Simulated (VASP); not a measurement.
# Cr3N (Pm-3n) in VASP: relaxation of cell and atoms with PBE

Aim: the relaxation of cell and atoms of Cr3N with PBE.

Everything below comes from runs of VASP 6.6.1. Logs are shortened: lines on timing, memory, paths and dates and some standing lists are left out, and cuts for length are marked.

## Step 1: The cell of the first run

The structure is cubic, space group Pm-3n (No. 223). Conventional cell: a = 4.464 Å, b = 4.464 Å, c = 4.464 Å, α = 90.00°, β = 90.00°, γ = 90.00°. Cr (site symmetry -4m2) has 10 Cr at 2.23 to 2.73 Å and 4 N at 2.50 Å within 3.0 Å. Within 3.3 Å of N (site symmetry m-3) lie 12 Cr at 2.50 Å.

The cell was generated, and may not be a known phase.

## Step 2: Relaxation of cell and atoms, PBE, collinear spin, ferromagnetic start

File INCAR:

```
SYSTEM = Cr3N
PREC = Accurate
ENCUT = 600
EDIFF = 1E-6
ISMEAR = 0
SIGMA = 0.1
LREAL = .False.
LASPH = .True.
NELM = 150
ALGO = Normal
ISIF = 3
LWAVE = .False.
LCHARG = .False.
ISPIN = 2
MAGMOM = 3 3 3 3 3 3 0 0
LORBIT = 11
LMAXMIX = 4
GGA = PE
IBRION = 2
NSW = 90
EDIFFG = -0.04
```

File KPOINTS:

```
regular mesh
0
Gamma
  4 4 4
  0 0 0
```

File POSCAR:

```
Cr3N
1.0
    4.4641862100      0.0000000000      0.0000000000
    0.0000000000      4.4641862100      0.0000000000
    0.0000000000      0.0000000000      4.4641862100
Cr N
6 2
Direct
    0.2500000000      0.0000000000      0.5000000000
    0.5000000000      0.7500000000      0.0000000000
    0.7500000000      0.0000000000      0.5000000000
    0.5000000000      0.2500000000      0.0000000000
    0.0000000000      0.5000000000      0.7500000000
    0.0000000000      0.5000000000      0.2500000000
    0.0000000000      0.0000000000      0.0000000000
    0.5000000000      0.5000000000      0.5000000000
```

Potentials or basis: VASP PAW PBE potentials, release 64 (Cr_pv, N).

Started as:

```bash
$ cat potpaw_PBE.64/Cr_pv/POTCAR potpaw_PBE.64/N/POTCAR > POTCAR
$ mpirun -np 1 vasp_std > vasp.out
```

OUTCAR:

```text
SYSTEM = Cr3N
   PREC = Accurate
   ENCUT = 600
   EDIFF = 1E-6
   ISMEAR = 0
   LREAL = .False.
   LASPH = .True.
   NELM = 150
   ISIF = 3
   ISPIN = 2
   LORBIT = 11
   GGA = PE
   IBRION = 2
   NSW = 90
   EDIFFG = -0.04

 ion  position               nearest neighbor table
   1  0.250  0.000  0.500-   3 2.23   3 2.23   6 2.73   5 2.73   6 2.73   5 2.73   4 2.73   2 2.73
                             4 2.73   2 2.73
   2  0.500  0.750  0.000-   4 2.23   4 2.23   6 2.73   5 2.73   5 2.73   6 2.73   3 2.73   3 2.73
                             1 2.73   1 2.73
   3  0.750  0.000  0.500-   1 2.23   1 2.23   6 2.73   5 2.73   6 2.73   5 2.73   4 2.73   2 2.73
                             4 2.73   2 2.73
   4  0.500  0.250  0.000-   2 2.23   2 2.23   6 2.73   5 2.73   5 2.73   6 2.73   3 2.73   1 2.73
                             3 2.73   1 2.73
   5  0.000  0.500  0.750-   6 2.23   6 2.23   3 2.73   4 2.73   1 2.73   2 2.73   1 2.73   3 2.73
                             2 2.73   4 2.73
   6  0.000  0.500  0.250-   5 2.23   5 2.23   3 2.73   4 2.73   1 2.73   2 2.73   1 2.73   3 2.73
                             2 2.73   4 2.73
   7  0.000  0.000  0.000-
   8  0.500  0.500  0.500-

  LATTYP: Found a simple cubic cell.
 ALAT       =     4.4641862100

  Lattice vectors:

 A1 = (   4.4641862100,   0.0000000000,   0.0000000000)
 A2 = (   0.0000000000,   4.4641862100,   0.0000000000)
 A3 = (   0.0000000000,   0.0000000000,   4.4641862100)

Analysis of symmetry for initial positions (statically):
=====================================================================
 Subroutine PRICEL returns:
 Original cell was already a primitive cell.

 Routine SETGRP: Setting up the symmetry group for a
 simple cubic supercell.

 Subroutine GETGRP returns: Found 48 space group operations
 (whereof 24 operations were pure point group operations)
 out of a pool of 48 trial point group operations.

The static configuration has the point symmetry T_h .
 The point group associated with its full space group is O_h .

Analysis of symmetry for dynamics (positions and initial velocities):
=====================================================================
 Subroutine PRICEL returns:
 Original cell was already a primitive cell.

 Routine SETGRP: Setting up the symmetry group for a
 simple cubic supercell.

 Subroutine GETGRP returns: Found 48 space group operations
 (whereof 24 operations were pure point group operations)
 out of a pool of 48 trial point group operations.

The dynamic configuration has the point symmetry T_h .
 The point group associated with its full space group is O_h .

Analysis of structural, dynamic, and magnetic symmetry:
[... 161 lines left out ...]
  energy without entropy =      -67.74670423  energy(sigma->0) =      -67.75987457

 E-fermi :   9.8665     XC(G=0): -13.0873

 val. band max:        9.8649807538   @ k =   0.5000   0.2500   0.0000
 cond. band min:       9.9605040532   @ k =   0.5000   0.2500   0.0000
 fundamental gap:      0.0955232994
 Fermi energy:         9.8665177142

 spin component 1

 k-point     1 :       0.0000    0.0000    0.0000
  band No.  band energies     occupation
      1     -34.1547      1.00000
      2     -34.1547      1.00000
      3     -34.0255      1.00000
      4     -33.6542      1.00000
      5     -33.6542      1.00000
      6     -33.6542      1.00000
[... 1112 lines left out ...]
     52      10.9139      0.00000
     53      10.9139      0.00000
 [bands above 53 left out]

------------------------ aborting loop because EDIFF is reached ----------------------------------------

  FORCE on cell =-STRESS in cart. coord.  units (eV):
  Direction    XX          YY          ZZ          XY          YZ          ZX
  --------------------------------------------------------------------------------------
  -------------------------------------------------------------------------------------
  Total      -12.7955029    -12.7955029    -12.7955029      0.0000000     -0.0000000      0.0000000
  in kB     -230.4310707   -230.4310707   -230.4310707      0.0000000     -0.0000000      0.0000000
  external PRESSURE =    -230.4310707 kB  Pullay stress =       0.0000000 kB
[... 119 lines left out ...]
 number of electron      81.9999918 magnetization       0.0000003

 number of electron      81.9999918 magnetization      -0.0000001

 Free energy of the ion-electron system (eV)
  ---------------------------------------------------
  ext. energy  EPLUGINS =         0.00000000
  ---------------------------------------------------
  free energy    TOTEN  =       -68.57736236 eV

  energy without entropy =      -68.55332068  energy(sigma->0) =      -68.56534152

 E-fermi :  11.6084     XC(G=0): -13.7710

 val. band max:       11.5218576000   @ k =   0.5000   0.5000   0.0000
 cond. band min:      11.6252877907   @ k =   0.5000   0.2500   0.0000
 fundamental gap:      0.1034301907
 Fermi energy:        11.6084252115

 spin component 1

 k-point     1 :       0.0000    0.0000    0.0000
  band No.  band energies     occupation
      1     -32.7783      1.00000
      2     -32.7783      1.00000
      3     -32.5883      1.00000
      4     -32.0621      1.00000
      5     -32.0621      1.00000
      6     -32.0621      1.00000
[... 1112 lines left out ...]
     52      12.8123      0.00000
     53      12.8123      0.00000
 [bands above 53 left out]

------------------------ aborting loop because EDIFF is reached ----------------------------------------

  FORCE on cell =-STRESS in cart. coord.  units (eV):
  Direction    XX          YY          ZZ          XY          YZ          ZX
  --------------------------------------------------------------------------------------
  -------------------------------------------------------------------------------------
  Total       -0.0617438     -0.0617438     -0.0617438     -0.0000000     -0.0000000      0.0000000
  in kB       -1.2528783     -1.2528783     -1.2528783     -0.0000000     -0.0000000      0.0000000
  external PRESSURE =      -1.2528783 kB  Pullay stress =       0.0000000 kB
[... 23 lines left out ...]
  FREE ENERGIE OF THE ION-ELECTRON SYSTEM (eV)
  ---------------------------------------------------
  free  energy   TOTEN  =       -68.5773623638 eV

  energy  without entropy=      -68.5533206755  energy(sigma->0) =      -68.56534152

 reached required accuracy - stopping structural energy minimisation

 total charge

# of ion       s       p       d       tot
------------------------------------------
    1        0.383   6.350   4.438  11.171
    2        0.383   6.350   4.438  11.171
    3        0.383   6.350   4.438  11.171
    4        0.383   6.350   4.438  11.171
    5        0.383   6.350   4.438  11.171
    6        0.383   6.350   4.438  11.171
    7        1.275   2.194   0.000   3.469
    8        1.275   2.194   0.000   3.469
--------------------------------------------------
tot          4.848  42.485  26.631  73.964

 magnetization (x)

# of ion       s       p       d       tot
------------------------------------------
    1       -0.000   0.000  -0.000  -0.000
    2       -0.000   0.000  -0.000  -0.000
    3       -0.000   0.000  -0.000  -0.000
    4       -0.000   0.000  -0.000  -0.000
    5       -0.000   0.000  -0.000  -0.000
    6       -0.000   0.000  -0.000  -0.000
    7       -0.000  -0.000   0.000  -0.000
    8       -0.000  -0.000   0.000  -0.000
--------------------------------------------------
tot         -0.000   0.000  -0.000  -0.000
```

OSZICAR:

```text
N       E                     dE             d eps       ncg     rms          rms(c)
DAV:   1     0.118394436679E+04    0.11839E+04   -0.48338E+04  2320   0.193E+03
DAV:   2     0.287207195448E+02   -0.11552E+04   -0.11074E+04  2320   0.567E+02
[... 45 lines left out ...]
DAV:   2    -0.685786274332E+02    0.50528E-02   -0.34825E-02  2444   0.129E+00    0.230E-01
DAV:   3    -0.685774846651E+02    0.11428E-02   -0.29031E-03  2978   0.393E-01    0.109E-01
DAV:   4    -0.685773833284E+02    0.10134E-03   -0.76127E-04  2572   0.152E-01    0.470E-02
DAV:   5    -0.685773790615E+02    0.42669E-05   -0.19933E-04  2764   0.688E-02    0.291E-02
DAV:   6    -0.685773628252E+02    0.16236E-04   -0.59538E-05  2976   0.319E-02    0.714E-03
DAV:   7    -0.685773623638E+02    0.46141E-06   -0.45496E-06  2080   0.118E-02
   4 F= -.68577362E+02 E0= -.68565342E+02  d E =-.804317E+00  mag=     0.0000
```

It took 11 min on 1 thread of Intel Xeon 8259CL, shared host; peak memory 0.3 GiB.

What came out:

| Property | Result |
| --- | --- |
| Free energy | -68.5774 eV |
| Relaxed volume | 9.87 Å³/atom |
| Relaxed cell | a = 4.290 Å, b = 4.290 Å, c = 4.290 Å, α = 90.00°, β = 90.00°, γ = 90.00° |
| Space group after relaxing (to 0.1 Å) | Pm-3n (No. 223) |
| Energy gained by relaxing | 100.5 meV/atom |
| Ionic steps | 4 |
| Pressure after relaxing | -0.1 GPa |
| Band gap on the k mesh | zero (filled and empty bands overlap) |
| Net moment | 0.00 μB per cell |
| Valence electrons inside the program's atomic spheres | Cr 11.17; N 3.47 |

The path:
| step | energy change (eV) | largest force (eV/Å) | pressure (GPa) | volume (Å³) |
| --- | --- | --- | --- | --- |
| 1 | 0.0000 | 0.0000 | -23.04 | 88.97 |
| 2 | 0.1618 | 0.0000 | 37.72 | 69.92 |
| 3 | -0.8038 | 0.0000 | -0.67 | 79.15 |
| 4 | -0.8043 | 0.0000 | -0.13 | 78.96 |

Final structure:
```
CELL_PARAMETERS angstrom
4.29008 0.00000 0.00000
0.00000 4.29008 0.00000
0.00000 0.00000 4.29008
ATOMIC_POSITIONS crystal
Cr 0.25000 0.00000 0.50000
Cr 0.50000 0.75000 0.00000
Cr 0.75000 0.00000 0.50000
Cr 0.50000 0.25000 0.00000
Cr 0.00000 0.50000 0.75000
Cr 0.00000 0.50000 0.25000
N 0.00000 0.00000 0.00000
N 0.50000 0.50000 0.50000
```

Levels at points of the mesh, in eV from the Fermi level:
Spin up:
```
           k point  band 36  band 37  band 38  band 39  band 40  band 41  band 42  band 43  band 44  band 45
(0.00, 0.00, 0.00)    -1.82    -1.82    -1.40    -1.40     0.42     0.78     0.78     0.78     1.38     1.38
(0.50, 0.00, 0.00)    -2.09    -1.81    -1.81    -0.14    -0.14     0.46     0.46     0.73     0.73     0.79
(0.50, 0.50, 0.00)    -1.11    -1.02    -1.02    -0.69    -0.66    -0.66    -0.52    -0.30    -0.09     0.48
(0.50, 0.50, 0.50)    -1.39    -1.39    -1.39    -1.11    -1.11    -1.11    -1.11     0.57     0.57     0.57
```
Spin down:
```tsv
k point	band 38	band 39	band 40	band 41	band 42	band 43
(0.00, 0.00, 0.00)	-1.40	-1.40	0.42	0.78	0.78	0.78
(0.50, 0.00, 0.00)	-1.81	-0.14	-0.14	0.46	0.46	0.73
(0.50, 0.50, 0.00)	-1.02	-0.69	-0.66	-0.66	-0.52	-0.30
(0.50, 0.50, 0.50)	-1.39	-1.11	-1.11	-1.11	-1.11	0.57
```

Caveat: the moments typed at the start vanished in this run.

The gap in the log of VASP goes by the Fermi energy; the results here count the filled bands.